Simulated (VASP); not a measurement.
# CdSn2Se4 (P1) in VASP: a series of runs

CdSn2Se4 is run at these levels: PBE; tasks: single point.

Everything below comes from runs of VASP 6.6.1. Logs are shortened: lines on timing, memory, paths and dates and some standing lists are left out, and cuts for length are marked.

**1. The cell of the first run**

The typed cell holds 7 atoms: a = 6.018 Å, b = 6.018 Å, c = 7.219 Å, α = 65.33°, β = 65.31°, γ = 89.96°.

**2. Single point, PBE**

File INCAR:

```
SYSTEM = CdSn2Se4
ALGO = Normal
EDIFF = 1E-6
ENCUT = 400
GGA = PE
GGA_COMPAT = .FALSE.
ISIF = 2
ISMEAR = 0
LASPH = .TRUE.
LCHARG = .FALSE.
LREAL = .FALSE.
LWAVE = .FALSE.
NBANDS = 41
NELM = 120
PREC = Accurate
SIGMA = 0.1
```

File KPOINTS:

```
k-points
0
G
  3 3 3
  0 0 0
```

File POSCAR:

```
CdSn2Se4
1.0
    0.0023520000      6.0175470000     -0.0022440000
    6.0181170000      0.0023520000     -0.0010380000
    3.0112400000      3.0121240000     -5.8287880000
Cd Sn Se
1 2 4
Direct
    0.0215012518      0.0089671682      0.0171430910
    0.7332132931      0.1959694107      0.4875422220
    0.4560649267      0.4910983199      0.0233233444
    0.3910682945      0.3891190585      0.7678315865
    0.5896012190      0.1018444842      0.2502026528
    0.8987514281      0.8531948098      0.7549527596
    0.1450983727      0.5959353959      0.2616409824
```

Potentials or basis: VASP PAW PBE potentials, release 64 (Cd, Sn_d, Se).

Run with:

```bash
$ cat potpaw_PBE.64/Cd/POTCAR potpaw_PBE.64/Sn_d/POTCAR potpaw_PBE.64/Se/POTCAR > POTCAR
$ mpirun -np 1 vasp_std > vasp.out
```

OUTCAR:

```text
SYSTEM = CdSn2Se4
   EDIFF = 1E-6
   ENCUT = 400
   GGA = PE
   ISIF = 2
   ISMEAR = 0
   LASPH = .TRUE.
   LREAL = .FALSE.
   NELM = 120
   PREC = Accurate

 ion  position               nearest neighbor table
   1  0.022  0.009  0.017-   4 2.58   5 2.65   7 2.70   6 2.77   2 3.75
   2  0.733  0.196  0.488-   5 2.46   6 2.69   7 2.82   4 2.86   1 3.75
   3  0.456  0.491  0.023-   7 2.25   4 2.34   5 2.59   6 2.79
   4  0.391  0.389  0.768-   3 2.34   1 2.58   2 2.86
   5  0.590  0.102  0.250-   2 2.46   3 2.59   1 2.65
   6  0.899  0.853  0.755-   2 2.69   1 2.77   3 2.79
   7  0.145  0.596  0.262-   3 2.25   1 2.70   2 2.82

  LATTYP: Found a triclinic cell.
 ALAT       =     6.0175478781
 B/A-ratio  =     1.4137275960
 C/A-ratio  =     1.1996726611
 COS(alpha) =     0.0001730963
 COS(beta)  =     0.4177084791
 COS(gamma) =     0.7067968312

  Lattice vectors:

 A1 = (  -0.0023520000,  -6.0175470000,   0.0022440000)
 A2 = (   6.0157650000,  -6.0151950000,   0.0012060000)
 A3 = (  -3.0112400000,  -3.0121240000,   5.8287880000)

Analysis of symmetry for initial positions (statically):
=====================================================================
 Subroutine PRICEL returns:
 Original cell was already a primitive cell.

 Routine SETGRP: Setting up the symmetry group for a
 triclinic supercell.

 Subroutine GETGRP returns: Found  1 space group operations
 (whereof  1 operations were pure point group operations)
 out of a pool of  2 trial point group operations.

The static configuration has the point symmetry C_1 .

Analysis of symmetry for dynamics (positions and initial velocities):
=====================================================================
 Subroutine PRICEL returns:
 Original cell was already a primitive cell.

 Routine SETGRP: Setting up the symmetry group for a
 triclinic supercell.

 Subroutine GETGRP returns: Found  1 space group operations
 (whereof  1 operations were pure point group operations)
 out of a pool of  2 trial point group operations.

The dynamic configuration has the point symmetry C_1 .

 Subroutine INISYM returns: Found  1 space group operations
 (whereof  1 operations are pure point group operations),
 and found     1 'primitive' translations

----------------------------------------------------------------------------------------

                                     Primitive cell

  volume of cell :     211.0260

[... 90 lines left out ...]
   NSW    =      0    number of steps for IOM
   IBRION =     -1    ionic relax: 0-MD 1-quasi-New 2-CG
   NFREE  =      0    steps in history (QN), initial steepest desc. (CG)
   ISIF   =      2    stress and relaxation
   ISYM   =      2    0-nonsym 1-usesym 2-fastsym
   POTIM  = 0.5000    time-step for ionic-motion
   TEBEG  =    0.0;   TEEND  =   0.0 temperature during run
   PSTRESS=    0.0 pullay stress
   NELECT =      64.0000    total number of electrons
   NUPDOWN=      -1.0000    fix difference up-down
   EMIN   =  10.00;   EMAX   =-10.00  energy-range for DOS
   EFERMI =   0.00;   METHOD = LEGACY
   ISMEAR =     0;   SIGMA  =   0.10  broadening in eV -4-tet -1-fermi 0-gaus
   EFERMI_NEDOS =   21; number of points for ismear=-14 and -15
   IALGO  =     38    algorithm
   IMIX   =      4    mixing-type and parameters
     AMIX     =   0.40;   BMIX     =  1.00
     AMIX_MAG =   1.60;   BMIX_MAG =  1.00
  volume/ion in A,a.u.               =      30.15       203.44
  Fermi-wavevector in a.u.,A,eV,Ry     =   1.099908  2.078524 16.460281  1.209797
  Thomas-Fermi vector in A             =   2.236310
   LORBIT       =      0    0 simple, 1 ext, 2 COOP (PROOUT), +10 PAW based schemes
   GGA     = PE    functional components
   LHFCALC =     F    Hartree Fock is set to
   AEXX    =    0.0000 exact exchange contribution
   IVDW    =     0    specifies the selected vdW correction
   LEPSILON=     F    determine dielectric tensor
   LRPA    =     F    only Hartree local field effects (RPA)
 non-spin polarized calculation
 Gauss-broadening in eV      SIGMA  =   0.10
  energy-cutoff  :      400.00
  volume of cell :      211.03
 maximum number of plane-waves:      3854
   NGX = 19   NGY = 19   NGZ = 23

 number of electron      64.0000000 magnetization

 Free energy of the ion-electron system (eV)
  ---------------------------------------------------
  ext. energy  EPLUGINS =         0.00000000
  ---------------------------------------------------
  free energy    TOTEN  =       -22.76736171 eV

  energy without entropy =      -22.76317673  energy(sigma->0) =      -22.76526922

 E-fermi :   3.8776     XC(G=0):  -8.6694

 val. band max:        3.7687376752   @ k =  -0.0000   0.3333   0.0000
 cond. band min:       3.9823191949   @ k =  -0.3333  -0.3333   0.3333
 fundamental gap:      0.2135815197
 Fermi energy:         3.8776228025

 k-point     1 :       0.0000    0.0000    0.0000
  band No.  band energies     occupation
      1     -19.1851      2.00000
      2     -19.1141      2.00000
      3     -19.0142      2.00000
      4     -18.9938      2.00000
      5     -18.9518      2.00000
      6     -18.1497      2.00000
[... 605 lines left out ...]
     40       8.1553      0.00000
     41       8.5077      0.00000

------------------------ aborting loop because EDIFF is reached ----------------------------------------

  FORCE on cell =-STRESS in cart. coord.  units (eV):
  Direction    XX          YY          ZZ          XY          YZ          ZX
  --------------------------------------------------------------------------------------
  -------------------------------------------------------------------------------------
  Total       11.7765022      9.8024497     14.4448823     -0.5800400     -0.7985132     -8.3954930
  in kB       89.4109993     74.4233568    109.6702003     -4.4038506     -6.0625698    -63.7412881
  external PRESSURE =      91.1681855 kB  Pullay stress =       0.0000000 kB

 VOLUME and BASIS-vectors are now :
 -----------------------------------------------------------------------------
  energy-cutoff  :      400.00
  volume of cell :      211.03
      direct lattice vectors                 reciprocal lattice vectors
     0.002352000  6.017547000 -0.002244000    -0.000050149  0.166212712  0.085867300
     6.018117000  0.002352000 -0.001038000     0.166179749 -0.000032944  0.085833946
     3.011240000  3.012124000 -5.828788000    -0.000029574 -0.000063984 -0.171610596

 POSITION                                       TOTAL-FORCE (eV/Angst)
 -----------------------------------------------------------------------------------
      0.10564      0.18104     -0.09998        -0.446753     -0.492994      0.281808
      2.64920      5.88114     -2.84363         1.660536      1.210524     -1.363816
      3.02679      2.81580     -0.13748        -0.463485      4.062855      1.830692
      4.65481      4.66699     -4.47681        -0.889856     -1.451202      1.848457
      1.36772      4.30183     -1.45981        -1.942362     -1.677012      0.881290
      7.41008      7.68430     -4.40336        -0.840241      0.121236     -0.496033
      4.37461      1.66263     -1.52599         2.922160     -1.773408     -2.982397
 -----------------------------------------------------------------------------------
    total drift:                                0.000530      0.000187      0.000859

  FREE ENERGIE OF THE ION-ELECTRON SYSTEM (eV)
  ---------------------------------------------------
  free  energy   TOTEN  =       -22.7673617077 eV

  energy  without entropy=      -22.7631767289  energy(sigma->0) =      -22.76526922
```

OSZICAR:

```text
N       E                     dE             d eps       ncg     rms          rms(c)
DAV:   1     0.559271076249E+03    0.55927E+03   -0.25221E+04  1172   0.144E+03
DAV:   2     0.542846847032E+02   -0.50499E+03   -0.48545E+03  1204   0.408E+02
DAV:   3    -0.199769989663E+02   -0.74262E+02   -0.71244E+02  1328   0.151E+02
DAV:   4    -0.240192658502E+02   -0.40423E+01   -0.39662E+01  1376   0.381E+01
DAV:   5    -0.241341675659E+02   -0.11490E+00   -0.11475E+00  1423   0.644E+00    0.981E+00
DAV:   6    -0.228690000080E+02    0.12652E+01   -0.18979E+00  1638   0.122E+01    0.716E+00
DAV:   7    -0.227694279214E+02    0.99572E-01   -0.10419E+00  1456   0.454E+00    0.286E+00
DAV:   8    -0.227677478545E+02    0.16801E-02   -0.14512E-01  1301   0.321E+00    0.785E-01
DAV:   9    -0.227664988192E+02    0.12490E-02   -0.16487E-02  1384   0.128E+00    0.199E-01
DAV:  10    -0.227671013866E+02   -0.60257E-03   -0.24588E-03  1341   0.291E-01    0.944E-02
DAV:  11    -0.227673344262E+02   -0.23304E-03   -0.64105E-04  1575   0.156E-01    0.379E-02
DAV:  12    -0.227673451584E+02   -0.10732E-04   -0.14643E-04  1317   0.910E-02    0.174E-02
DAV:  13    -0.227673614969E+02   -0.16339E-04   -0.28237E-05  1270   0.425E-02    0.612E-03
DAV:  14    -0.227673617077E+02   -0.21078E-06   -0.46916E-06  1269   0.182E-02
   1 F= -.22767362E+02 E0= -.22765269E+02  d E =-.418498E-02
```

It took 1.9 min on 1 thread of Intel Xeon 8481C, shared host; peak memory 0.3 GiB.

What came out:

* Free energy: -22.7674 eV
* Pressure: 9.1 GPa
* Largest force: 4.536 eV/Å
* Band gap on the k mesh: 0.21 eV (least direct gap 0.49 eV)

Forces in eV/Å, atoms in the order of the input:
```
Cd  -0.447 -0.493  0.282
Sn   1.661  1.211 -1.364
Sn  -0.463  4.063  1.831
Se  -0.890 -1.451  1.848
Se  -1.942 -1.677  0.881
Se  -0.840  0.121 -0.496
Se   2.922 -1.773 -2.982
```

Caveat: the cell stands under pressure; spin-orbit coupling is left out, which moves the levels of the heavy elements; forces of over 1 eV/Å act on the atoms, so gaps and moduli don't describe the material at rest.

**3. Single point, PBE**

File INCAR:

```
ALGO = Normal
EDIFF = 1E-6
ENCUT = 400
GGA = PE
GGA_COMPAT = False
ISIF = 2
ISMEAR = 0
LASPH = True
LCHARG = True
LELF = True
LREAL = False
LVHAR = True
LWAVE = False
NBANDS = 41
NELM = 120
PREC = Accurate
SIGMA = 0.1
```

File KPOINTS:

```
k-points
0
Gamma
  3 3 3
```

File POSCAR:

```
CdSn2Se4
1.0
    0.0023520000      6.0175470000     -0.0022440000
    6.0181170000      0.0023520000     -0.0010380000
    3.0112400000      3.0121240000     -5.8287880000
Cd Sn Se
1 2 4
Direct
    0.0267590313      0.0036007558      0.0198065559
    0.7370035362      0.2037669247      0.4852347785
    0.4622878420      0.4966013547      0.0243589497
    0.3842160951      0.3912714857      0.7698810935
    0.5878005195      0.0905138785      0.2448823018
    0.8973562095      0.8412979883      0.7595115941
    0.1350975459      0.5941493799      0.2680566035
```

Potentials or basis: VASP PAW PBE potentials, release 64 (Cd, Sn_d, Se).

Run with:

```bash
$ cat potpaw_PBE.64/Cd/POTCAR potpaw_PBE.64/Sn_d/POTCAR potpaw_PBE.64/Se/POTCAR > POTCAR
$ mpirun -np 1 vasp_std > vasp.out
```

OUTCAR:

```text
EDIFF = 1E-6
   ENCUT = 400
   GGA = PE
   ISIF = 2
   ISMEAR = 0
   LASPH = True
   LREAL = False
   NELM = 120
   PREC = Accurate

 ion  position               nearest neighbor table
   1  0.027  0.004  0.020-   4 2.56   7 2.64   5 2.65   6 2.80
   2  0.737  0.204  0.485-   5 2.56   7 2.74   6 2.76   4 2.88
   3  0.462  0.497  0.024-   7 2.30   4 2.39   5 2.61   6 2.71
   4  0.384  0.391  0.770-   3 2.39   1 2.56   2 2.88
   5  0.588  0.091  0.245-   2 2.56   3 2.61   1 2.65
   6  0.897  0.841  0.760-   3 2.71   2 2.76   1 2.80
   7  0.135  0.594  0.268-   3 2.30   1 2.64   2 2.74

  LATTYP: Found a triclinic cell.
 ALAT       =     6.0175478781
 B/A-ratio  =     1.4137275960
 C/A-ratio  =     1.1996726611
 COS(alpha) =     0.0001730963
 COS(beta)  =     0.4177084791
 COS(gamma) =     0.7067968312

  Lattice vectors:

 A1 = (  -0.0023520000,  -6.0175470000,   0.0022440000)
 A2 = (   6.0157650000,  -6.0151950000,   0.0012060000)
[... 174 lines left out ...]

 E-fermi :   3.8547     XC(G=0):  -8.6849

 val. band max:        3.7024684289   @ k =  -0.0000   0.3333   0.0000
 cond. band min:       3.9963916322   @ k =  -0.3333  -0.3333   0.3333
 fundamental gap:      0.2939232033
 Fermi energy:         3.8546929818

 k-point     1 :       0.0000    0.0000    0.0000
  band No.  band energies     occupation
      1     -19.1305      2.00000
      2     -19.0715      2.00000
      3     -18.9954      2.00000
      4     -18.9740      2.00000
      5     -18.9315      2.00000
      6     -18.1094      2.00000
[... 605 lines left out ...]
     40       8.1512      0.00000
     41       8.3808      0.00000

------------------------ aborting loop because EDIFF is reached ----------------------------------------

  FORCE on cell =-STRESS in cart. coord.  units (eV):
  Direction    XX          YY          ZZ          XY          YZ          ZX
  --------------------------------------------------------------------------------------
  -------------------------------------------------------------------------------------
  Total        9.5688053      8.2459788     12.1072356     -0.2046200      0.6166544     -5.9238853
  in kB       72.6494529     62.6061280     91.9220333     -1.5535408      4.6818388    -44.9760458
  external PRESSURE =      75.7258714 kB  Pullay stress =       0.0000000 kB

 VOLUME and BASIS-vectors are now :
 -----------------------------------------------------------------------------
  energy-cutoff  :      400.00
  volume of cell :      211.03
      direct lattice vectors                 reciprocal lattice vectors
     0.002352000  6.017547000 -0.002244000    -0.000050149  0.166212712  0.085867300
     6.018117000  0.002352000 -0.001038000     0.166179749 -0.000032944  0.085833946
     3.011240000  3.012124000 -5.828788000    -0.000029574 -0.000063984 -0.171610596

 POSITION                                       TOTAL-FORCE (eV/Angst)
 -----------------------------------------------------------------------------------
      0.08138      0.22069     -0.11551        -0.317637     -0.608024      0.336606
      2.68919      5.89702     -2.83020         0.805359      0.437206     -1.188746
      3.06304      2.85638     -0.14354        -0.603718      3.458711      1.580238
      4.67392      4.63194     -4.48874        -0.484867     -1.083923      1.514851
      1.28351      4.27495     -1.42878        -1.182945     -1.214653      0.380917
      7.35221      7.68961     -4.42992        -0.539722      0.054517     -0.271267
      4.38316      1.62177     -1.56336         2.323529     -1.043834     -2.352599
 -----------------------------------------------------------------------------------
    total drift:                                0.000115      0.000294      0.000313

  FREE ENERGIE OF THE ION-ELECTRON SYSTEM (eV)
  ---------------------------------------------------
  free  energy   TOTEN  =       -23.3489255857 eV

  energy  without entropy=      -23.3472576743  energy(sigma->0) =      -23.34809163
```

OSZICAR:

```text
N       E                     dE             d eps       ncg     rms          rms(c)
DAV:   1     0.555313164151E+03    0.55531E+03   -0.25098E+04  1188   0.144E+03
DAV:   2     0.572837104386E+02   -0.49803E+03   -0.47807E+03  1156   0.413E+02
DAV:   3    -0.204544899933E+02   -0.77738E+02   -0.74314E+02  1373   0.152E+02
DAV:   4    -0.245632397705E+02   -0.41087E+01   -0.40513E+01  1360   0.380E+01
DAV:   5    -0.246757558828E+02   -0.11252E+00   -0.11239E+00  1456   0.642E+00    0.952E+00
DAV:   6    -0.234423715391E+02    0.12334E+01   -0.18829E+00  1621   0.120E+01    0.706E+00
DAV:   7    -0.233510627353E+02    0.91309E-01   -0.10207E+00  1456   0.438E+00    0.285E+00
DAV:   8    -0.233493735432E+02    0.16892E-02   -0.13782E-01  1292   0.308E+00    0.743E-01
DAV:   9    -0.233480649168E+02    0.13086E-02   -0.17097E-02  1376   0.129E+00    0.181E-01
DAV:  10    -0.233486538842E+02   -0.58897E-03   -0.24244E-03  1299   0.295E-01    0.950E-02
DAV:  11    -0.233489020454E+02   -0.24816E-03   -0.67416E-04  1560   0.154E-01    0.330E-02
DAV:  12    -0.233489109663E+02   -0.89209E-05   -0.13808E-04  1341   0.856E-02    0.186E-02
DAV:  13    -0.233489255937E+02   -0.14627E-04   -0.24630E-05  1247   0.384E-02    0.625E-03
DAV:  14    -0.233489255857E+02    0.80554E-08   -0.47885E-06  1277   0.181E-02
   1 F= -.23348926E+02 E0= -.23348092E+02  d E =-.166791E-02
```

stdout:

```text
POSCAR found type information on POSCAR CdSnSe
 POSCAR found :  3 types and       7 ions
 scaLAPACK will be used
 LDA part: xc-table for (Slater+PW92), standard interpolation
 POSCAR, INCAR and KPOINTS ok, starting setup
 FFT: planning ... GRIDC
 FFT: planning ... GRID_SOFT
 FFT: planning ... GRID
 WAVECAR not read
 entering main loop
```

It took 2 min on 1 thread of Intel Xeon 8481C, shared host; peak memory 0.3 GiB.

What came out:

* Free energy: -23.3489 eV
* Pressure: 7.6 GPa
* Largest force: 3.850 eV/Å
* Band gap on the k mesh: 0.29 eV (least direct gap 0.62 eV)

Forces on the atoms (eV/Å):
```
Cd  -0.318 -0.608  0.337
Sn   0.805  0.437 -1.189
Sn  -0.604  3.459  1.580
Se  -0.485 -1.084  1.515
Se  -1.183 -1.215  0.381
Se  -0.540  0.055 -0.271
Se   2.324 -1.044 -2.353
```

Levels at points of the mesh, in eV from the valence-band top:
```csv
k point,band 30,band 31,band 32,band 33,band 34,band 35
"(0.00, 0.00, 0.00)",-1.63,-1.58,-1.02,0.35,0.60,1.99
```

Caveat: the cell stands under pressure; spin-orbit coupling is left out, which moves the levels of the heavy elements; forces of over 1 eV/Å act on the atoms, so gaps and moduli don't describe the material at rest. A k mesh can miss the band edges.

**4. Single point, PBE**

File INCAR:

```
SYSTEM = CdSn2Se4
PREC = Accurate
ENCUT = 400
EDIFF = 1E-6
ISMEAR = 0
SIGMA = 0.1
LREAL = .FALSE.
LASPH = .TRUE.
NELM = 120
ALGO = Normal
ISIF = 2
LWAVE = .FALSE.
LCHARG = .FALSE.
GGA = PE
NBANDS = 41
GGA_COMPAT = .FALSE.
```

File KPOINTS:

```
regular mesh
0
G
  3 3 3
  0 0 0
```

File POSCAR:

```
CdSn2Se4
1.0
    0.0023520000      6.0175470000     -0.0022440000
    6.0181170000      0.0023520000     -0.0010380000
    3.0112400000      3.0121240000     -5.8287880000
Cd Sn Se
1 2 4
Direct
    0.0334073668     -0.0038531280      0.0222413362
    0.7423533269      0.2092456104      0.4846141191
    0.4736014032      0.5038171054      0.0232086458
    0.3799312041      0.3931374524      0.7706414022
    0.5847127463      0.0782075443      0.2409726902
    0.9014032694      0.8270509865      0.7623744031
    0.1250735522      0.5927675040      0.2796358424
```

Run with:

```bash
$ cat potpaw_PBE.64/Cd/POTCAR potpaw_PBE.64/Sn_d/POTCAR potpaw_PBE.64/Se/POTCAR > POTCAR
$ mpirun -np 1 vasp_std > vasp.out
```

Wall time 2.3 min (1 thread of Intel Xeon 8481C, shared host); peak memory 0.3 GiB.

It converged, with:

| Quantity | Value |
| --- | --- |
| Free energy | -23.8430 eV |
| Pressure | 5.8 GPa |
| Largest force | 2.592 eV/Å |
| Band gap on the k mesh | 0.27 eV (least direct gap 0.72 eV) |

Forces on the atoms (eV/Å):
```
Cd  -0.096 -0.738  0.369
Sn   0.038 -0.191 -1.112
Sn  -0.663  2.344  0.884
Se  -0.128 -0.723  1.173
Se  -0.483 -0.825  0.127
Se  -0.177  0.132 -0.021
Se   1.510  0.001 -1.418
```

Stress tensor (GPa, compression positive):
```
 5.28  0.52 -2.28
 0.52  4.94  0.76
-2.28  0.76  7.19
```

Levels at points of the mesh, in eV from the valence-band top:
| k point | band 28 | band 29 | band 30 | band 31 | band 32 | band 33 | band 34 | band 35 | band 36 | band 37 |
| --- | --- | --- | --- | --- | --- | --- | --- | --- | --- | --- |
| (0.00, 0.00, 0.00) | -3.19 | -1.86 | -1.55 | -1.50 | -1.03 | 0.27 | 0.55 | 1.88 | 2.55 | 2.98 |

Caveat: the cell stands under pressure; spin-orbit coupling is left out, which moves the levels of the heavy elements; forces of over 1 eV/Å act on the atoms, so gaps and moduli don't describe the material at rest. A k mesh can miss the band edges.

**5. The runs side by side**

```csv
cell,gap on the mesh (eV),pressure (GPa),largest force (eV/Å)
"as given, atomic positions A",0.21,9.1,4.54
"as given, atomic positions B",0.29,7.6,3.85
"as given, atomic positions C",0.27,5.8,2.59
```

Alike in all rows: task single point; level PBE; potentials or basis VASP PAW PBE potentials, release 64 (Cd, Sn_d, Se); no spin polarisation; k mesh 3 × 3 × 3; cutoff (eV) 400; smearing gaussian 0.1 eV.

Caveats: the cell stands under pressure; spin-orbit coupling is left out, which moves the levels of the heavy elements; forces of over 1 eV/Å act on the atoms, so gaps and moduli don't describe the material at rest.

Absolute energies hang on the potentials; compare differences alone.
